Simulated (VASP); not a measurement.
# Be2Cd (Pnnm) in VASP: relaxation of cell and atoms with PBE

Aim: the relaxation of cell and atoms of Be2Cd with PBE.

Everything below comes from runs of VASP 6.6.1. Logs are shortened: lines on timing, memory, paths and dates and some standing lists are left out, and cuts for length are marked.

### Step 1. The cell of the first run

The structure is orthorhombic, space group Pnnm (No. 58). Conventional cell: a = 4.912 Å, b = 5.061 Å, c = 3.306 Å, α = 90.00°, β = 90.00°, γ = 90.00°. Within 2.9 Å of Be (site symmetry m) lie 3 Cd at 2.13 to 2.18 Å and 1 Be at 2.83 Å. Cd (site symmetry 2/m) has 6 Be at 2.13 to 2.18 Å within 2.8 Å.

### Step 2. Relaxation of cell and atoms, PBE

File INCAR:

```
ALGO = Normal
EDIFF = 1E-7
EDIFFG = -0.04
ENCUT = 630
GGA = PE
GGA_COMPAT = False
IBRION = 2
ISIF = 3
ISMEAR = 0
LASPH = True
LCHARG = False
LREAL = False
LWAVE = False
NELM = 120
NELMIN = 4
NSW = 90
PREC = Accurate
SIGMA = 0.1
```

File KPOINTS:

```
k-points
0
Gamma
  4 4 6
```

File POSCAR:

```
Be2Cd
1.0
    4.9118859136      0.0000000000      0.0000000000
    0.0000000000      5.0614465424      0.0000000000
    0.0000000000      0.0000000000      3.3060770572
Be Cd
4 2
Direct
    0.2250000000      0.8250000000      0.5000000000
    0.7250000000      0.6750000000      0.0000000000
    0.7750000000      0.1750000000      0.5000000000
    0.2750000000      0.3250000000      0.0000000000
    0.5000000000      0.5000000000      0.5000000000
    0.0000000000      0.0000000000      0.0000000000
```

Potentials or basis: VASP PAW PBE potentials, release 64 (Be, Cd_sv_GW).

Started as:

```sh
$ cat potpaw_PBE.64/Be/POTCAR potpaw_PBE.64/Cd_sv_GW/POTCAR > POTCAR
$ mpirun -np 1 vasp_std > vasp.out
```

OUTCAR:

```text
EDIFF = 1E-7
   EDIFFG = -0.04
   ENCUT = 630
   GGA = PE
   IBRION = 2
   ISIF = 3
   ISMEAR = 0
   LASPH = True
   LREAL = False
   NELM = 120
   NELMIN = 4
   NSW = 90
   PREC = Accurate

 ion  position               nearest neighbor table
   1  0.225  0.825  0.500-   5 2.13   6 2.18   6 2.18
   2  0.725  0.675  0.000-   6 2.13   5 2.18   5 2.18
   3  0.775  0.175  0.500-   5 2.13   6 2.18   6 2.18
   4  0.275  0.325  0.000-   6 2.13   5 2.18   5 2.18
   5  0.500  0.500  0.500-   1 2.13   3 2.13   2 2.18   4 2.18   2 2.18   4 2.18
   6  0.000  0.000  0.000-   2 2.13   4 2.13   3 2.18   1 2.18   1 2.18   3 2.18

  LATTYP: Found a simple orthorhombic cell.
 ALAT       =     3.3060770572
 B/A-ratio  =     1.4857142857
 C/A-ratio  =     1.5309523810

  Lattice vectors:

 A1 = (   0.0000000000,   0.0000000000,   3.3060770572)
 A2 = (   4.9118859136,   0.0000000000,   0.0000000000)
 A3 = (   0.0000000000,   5.0614465424,   0.0000000000)

Analysis of symmetry for initial positions (statically):
=====================================================================
 Subroutine PRICEL returns:
 Original cell was already a primitive cell.

 Routine SETGRP: Setting up the symmetry group for a
 simple orthorhombic supercell.

 Subroutine GETGRP returns: Found  8 space group operations
 (whereof  4 operations were pure point group operations)
 out of a pool of  8 trial point group operations.

The static configuration has the point symmetry C_2h.
 The point group associated with its full space group is D_2h.

Analysis of symmetry for dynamics (positions and initial velocities):
=====================================================================
 Subroutine PRICEL returns:
 Original cell was already a primitive cell.

 Routine SETGRP: Setting up the symmetry group for a
 simple orthorhombic supercell.

 Subroutine GETGRP returns: Found  8 space group operations
 (whereof  4 operations were pure point group operations)
 out of a pool of  8 trial point group operations.

The dynamic configuration has the point symmetry C_2h.
 The point group associated with its full space group is D_2h.

 Subroutine INISYM returns: Found  8 space group operations
 (whereof  4 operations are pure point group operations),
 and found     1 'primitive' translations

----------------------------------------------------------------------------------------

                                     Primitive cell

  volume of cell :      82.1932

  direct lattice vectors                    reciprocal lattice vectors
     4.911885914  0.000000000  0.000000000     0.203587790  0.000000000  0.000000000
     0.000000000  5.061446542  0.000000000     0.000000000  0.197571977  0.000000000
     0.000000000  0.000000000  3.306077057     0.000000000  0.000000000  0.302473289

  length of vectors
     4.911885914  5.061446542  3.306077057     0.203587790  0.197571977  0.302473289

  position of ions in fractional coordinates (direct lattice)
     0.225000000  0.825000000  0.500000000
     0.725000000  0.675000000  0.000000000
     0.775000000  0.175000000  0.500000000
     0.275000000  0.325000000  0.000000000
     0.500000000  0.500000000  0.500000000
     0.000000000  0.000000000  0.000000000

  ion indices of the primitive-cell ions
   primitive index   ion index
                 1           1
                 2           2
                 3           3
                 4           4
                 5           5
                 6           6

----------------------------------------------------------------------------------------

 KPOINTS: k-points

Automatic generation of k-mesh.
 Grid dimensions read from file:
 generate k-points for:    4    4    6

 Generating k-lattice:

  Cartesian coordinates                     Fractional coordinates (reciprocal lattice)
     0.050896948  0.000000000  0.000000000     0.250000000  0.000000000  0.000000000
     0.000000000  0.049392994  0.000000000     0.000000000  0.250000000  0.000000000
     0.000000000  0.000000000  0.050412215     0.000000000  0.000000000  0.166666667

  Length of vectors
     0.050896948  0.049392994  0.050412215

  Shift w.r.t. Gamma in fractional coordinates (k-lattice)
     0.000000000  0.000000000  0.000000000

 Subroutine IBZKPT returns following result:
 ===========================================

 Found     36 irreducible k-points:

 Following reciprocal coordinates:
            Coordinates               Weight
  0.000000  0.000000  0.000000      1.000000
  0.250000  0.000000  0.000000      2.000000
  0.500000  0.000000  0.000000      1.000000
  0.000000  0.250000  0.000000      2.000000
  0.250000  0.250000  0.000000      4.000000
  0.500000  0.250000  0.000000      2.000000
[... 16 lines left out ...]
  0.250000  0.250000  0.333333      8.000000
  0.500000  0.250000  0.333333      4.000000
 [... further k-points ...]
   k-points           NKPTS =     36   k-points in BZ     NKDIM =     36   number of bands    NBANDS=     28
   number of dos      NEDOS =    301   number of ions     NIONS =      6
   total plane-waves  NPLWV =  47040
   dimension x,y,z NGX =    40 NGY =   42 NGZ =   28
   dimension x,y,z NGXF=    80 NGYF=   84 NGZF=   56
   ions per type =               4   2
   NGX,Y,Z   is equivalent  to a cutoff of  13.54, 13.80, 14.08 a.u.
   NGXF,Y,Z  is equivalent  to a cutoff of  27.08, 27.59, 28.16 a.u.
 SYSTEM =  unknown system
   PREC   = accura    normal or accurate (medium, high low for compatibility)
   ISTART =      0    job   : 0-new  1-cont  2-samecut
   ICHARG =      2    charge: 1-file 2-atom 10-const
   ISPIN  =      1    spin polarized calculation?
   LNONCOLLINEAR =      F non collinear calculations
   LSORBIT =      F    spin-orbit coupling
   LASPH  =      T    aspherical Exc in radial PAW
   ENCUT  =  630.0 eV  46.30 Ry    6.80 a.u.  10.05 10.36  6.77*2*pi/ulx,y,z
   NELM   =    120;   NELMIN=  4; NELMDL= -5     # of ELM steps
   EDIFF  = 0.1E-06   stopping-criterion for ELM
   LREAL  =      F    real-space projection
   EDIFFG = -.4E-01   stopping-criterion for IOM
   NSW    =     90    number of steps for IOM
   IBRION =      2    ionic relax: 0-MD 1-quasi-New 2-CG
   NFREE  =      1    steps in history (QN), initial steepest desc. (CG)
   ISIF   =      3    stress and relaxation
   ISYM   =      2    0-nonsym 1-usesym 2-fastsym
   POTIM  = 0.5000    time-step for ionic-motion
   TEBEG  =    0.0;   TEEND  =   0.0 temperature during run
   PSTRESS=    0.0 pullay stress
   NELECT =      48.0000    total number of electrons
   NUPDOWN=      -1.0000    fix difference up-down
   EMIN   =  10.00;   EMAX   =-10.00  energy-range for DOS
   EFERMI =   0.00;   METHOD = LEGACY
   ISMEAR =     0;   SIGMA  =   0.10  broadening in eV -4-tet -1-fermi 0-gaus
   EFERMI_NEDOS =   21; number of points for ismear=-14 and -15
   IALGO  =     38    algorithm
   IMIX   =      4    mixing-type and parameters
     AMIX     =   0.40;   BMIX     =  1.00
     AMIX_MAG =   1.60;   BMIX_MAG =  1.00
  volume/ion in A,a.u.               =      13.70        92.44
  Fermi-wavevector in a.u.,A,eV,Ry     =   1.368390  2.585882 25.476796  1.872492
  Thomas-Fermi vector in A             =   2.494358
   LORBIT       =      0    0 simple, 1 ext, 2 COOP (PROOUT), +10 PAW based schemes
   GGA     = PE    functional components
   LHFCALC =     F    Hartree Fock is set to
   AEXX    =    0.0000 exact exchange contribution
   IVDW    =     0    specifies the selected vdW correction
   LEPSILON=     F    determine dielectric tensor
   LRPA    =     F    only Hartree local field effects (RPA)
 conjugate gradient relaxation of ions
 non-spin polarized calculation
 Gauss-broadening in eV      SIGMA  =   0.10
  energy-cutoff  :      630.00
  volume of cell :       82.19
 maximum number of plane-waves:      2980
   NGX = 21   NGY = 21   NGZ = 13

--------------------------------------- Ionic step        1  -------------------------------------------

 number of electron      48.0000005 magnetization

 Free energy of the ion-electron system (eV)
  ---------------------------------------------------
  ext. energy  EPLUGINS =         0.00000000
  ---------------------------------------------------
  free energy    TOTEN  =        -7.21185117 eV

  energy without entropy =       -7.20468662  energy(sigma->0) =       -7.20826890

------------------------ aborting loop because EDIFF is reached ----------------------------------------

  FORCE on cell =-STRESS in cart. coord.  units (eV):
  Direction    XX          YY          ZZ          XY          YZ          ZX
  --------------------------------------------------------------------------------------
  -------------------------------------------------------------------------------------
  Total       14.1430005     12.9406767     16.5692139     -0.0000000      0.0000000      0.0000000
  in kB      275.6869712    252.2502895    322.9807141     -0.0000000      0.0000000      0.0000000
  external PRESSURE =     283.6393249 kB  Pullay stress =       0.0000000 kB
[... 1608 lines left out ...]
     27       7.0681      0.00000
     28       7.0681      0.00000

 [... further k-points ...]

[... ionic steps 4 to 37 ...]

--------------------------------------- Ionic step       38  -------------------------------------------

 number of electron      47.9999951 magnetization

------------------------ aborting loop because EDIFF is reached ----------------------------------------

  FORCE on cell =-STRESS in cart. coord.  units (eV):
  Direction    XX          YY          ZZ          XY          YZ          ZX
  --------------------------------------------------------------------------------------
  -------------------------------------------------------------------------------------
  Total       -0.1321831      0.2995765     -0.0610643     -0.0000000      0.0000000      0.0000000
  in kB       -2.7014959      6.1226049     -1.2480037     -0.0000000      0.0000000      0.0000000
  external PRESSURE =       0.7243685 kB  Pullay stress =       0.0000000 kB
[... 65 lines left out ...]
  energy  without entropy=      -13.3501719308  energy(sigma->0) =      -13.35244409

--------------------------------------- Ionic step       40  -------------------------------------------

 number of electron      47.9999949 magnetization

 Free energy of the ion-electron system (eV)
  ---------------------------------------------------
  ext. energy  EPLUGINS =         0.00000000
  ---------------------------------------------------
  free energy    TOTEN  =       -13.35500793 eV

  energy without entropy =      -13.35018352  energy(sigma->0) =      -13.35259572

 E-fermi :   6.6317     XC(G=0): -10.8557

 val. band max:        6.3155283116   @ k =   0.0000   0.0000   0.1667
 cond. band min:       6.6578221413   @ k =   0.2500   0.2500   0.1667
 fundamental gap:      0.3422938298
 Fermi energy:         6.6317231981

 k-point     1 :       0.0000    0.0000    0.0000
  band No.  band energies     occupation
      1     -97.0657      2.00000
      2     -97.0653      2.00000
      3     -58.0967      2.00000
      4     -58.0933      2.00000
      5     -58.0826      2.00000
      6     -58.0817      2.00000
[... 768 lines left out ...]
  FREE ENERGIE OF THE ION-ELECTRON SYSTEM (eV)
  ---------------------------------------------------
  free  energy   TOTEN  =       -13.3550079254 eV

  energy  without entropy=      -13.3501835177  energy(sigma->0) =      -13.35259572

 reached required accuracy - stopping structural energy minimisation
```

It took 23 min on 1 thread of Intel Xeon 6975P-C (Granite Rapids), shared host; peak memory 0.31 GiB.

Results:

```
Free energy                           : -13.3550 eV
Relaxed volume                        : 13.09 Å³/atom
Relaxed cell                          : a = 7.043 Å, b = 2.781 Å, c = 4.009 Å, α = 90.00°, β = 90.00°, γ = 90.00°
Space group after relaxing (to 0.1 Å) : Immm (No. 71)
Energy gained by relaxing             : 1023.9 meV/atom
Ionic steps                           : 40
Pressure after relaxing               : 0.1 GPa
Largest force after relaxing          : 0.007 eV/Å
Band gap on the k mesh                : zero (bands 24 and 25 overlap by 2.84 eV)
```

Forces in eV/Å, atoms in the order of the input:
```
Be   0.007  0.002  0.000
Be   0.007 -0.002  0.000
Be  -0.007 -0.002  0.000
Be  -0.007  0.002  0.000
Cd   0.000  0.000  0.000
Cd   0.000  0.000  0.000
```

The path:
| step | energy change (eV) | largest force (eV/Å) | pressure (GPa) | volume (Å³) |
| --- | --- | --- | --- | --- |
| 1 | 0.0000 | 0.5173 | 28.36 | 82.19 |
| 2 | -1.9032 | 0.2744 | -2.27 | 114.53 |
| 3 | -1.9379 | 0.2832 | 0.11 | 109.12 |
| 4 | -1.9382 | 0.2821 | -0.18 | 109.71 |
| 5 | -1.9620 | 0.2855 | -0.24 | 109.65 |
| 6 | -2.0465 | 0.2765 | -0.48 | 109.43 |
| 7 | -2.3144 | 0.3691 | -0.89 | 108.81 |
| 8 | -3.2208 | 0.4181 | -2.45 | 106.87 |
| 9 | -4.5543 | 0.3684 | -4.13 | 100.03 |
| 10 | -4.7558 | 0.4662 | -4.26 | 95.07 |
| 11 | -4.7303 | 0.4475 | -4.26 | 97.25 |
| 12 | -4.7446 | 0.4494 | -4.23 | 96.95 |
| 13 | -4.7840 | 0.4442 | -4.15 | 96.05 |
| 14 | -4.8514 | 0.4428 | -3.89 | 94.19 |
| 15 | -4.9513 | 0.3662 | -3.01 | 90.22 |
| 16 | -5.1026 | 0.3073 | -2.40 | 88.49 |
| 17 | -5.5281 | 0.2718 | 0.33 | 83.08 |
| 18 | -4.8027 | 0.3321 | 15.01 | 71.32 |
| 19 | -5.6726 | 0.3387 | 2.14 | 80.53 |
| 20 | -5.6908 | 0.3857 | 3.53 | 78.87 |
| 21 | -5.7558 | 0.3823 | 1.63 | 80.08 |
| 22 | -5.8307 | 0.3871 | -3.63 | 83.74 |
| 23 | -5.8830 | 0.4049 | -3.09 | 83.01 |
| 24 | -5.9300 | 0.4516 | -2.15 | 81.80 |
| 25 | -5.9143 | 0.6552 | 0.02 | 79.29 |
| 26 | -5.9418 | 0.5227 | -1.39 | 80.85 |
| 27 | -6.0149 | 0.3855 | 0.35 | 79.28 |
| 28 | -6.0485 | 0.2055 | 3.28 | 77.10 |
| 29 | -6.0899 | 0.1412 | 1.16 | 78.20 |
| 30 | -6.0981 | 0.1349 | -0.47 | 79.10 |
| 31 | -6.1284 | 0.0929 | -1.36 | 79.51 |
| 32 | -6.1309 | 0.0784 | -1.67 | 79.65 |
| 33 | -6.1354 | 0.0700 | 1.02 | 78.01 |
| 34 | -6.1374 | 0.0734 | 0.05 | 78.60 |
| 35 | -6.1390 | 0.0601 | 0.10 | 78.45 |
| 36 | -6.1397 | 0.0473 | 0.18 | 78.25 |
| 37 | -6.1409 | 0.0380 | 0.15 | 78.28 |
| 38 | -6.1428 | 0.0102 | 0.07 | 78.39 |
| 39 | -6.1429 | 0.0042 | 0.06 | 78.42 |
| 40 | -6.1432 | 0.0067 | 0.09 | 78.54 |

Final structure:
```
Be Cd
1.0
     7.04272    0.00000    0.00000
     0.00000    2.78129    0.00000
     0.00000    0.00000    4.00938
Be Cd
4 2
Cartesian
  1.4232 2.7803 2.0047
  4.9446 1.3917 0.0000
  5.6195 0.0010 2.0047
  2.0981 1.3896 4.0094
  3.5214 1.3906 2.0047
  0.0000 0.0000 0.0000
```

Caveat: a cell axis changed by over 15 % at a fixed basis, so the end point is rough.

The gap in the log of VASP goes by the Fermi energy; the results here count the filled bands.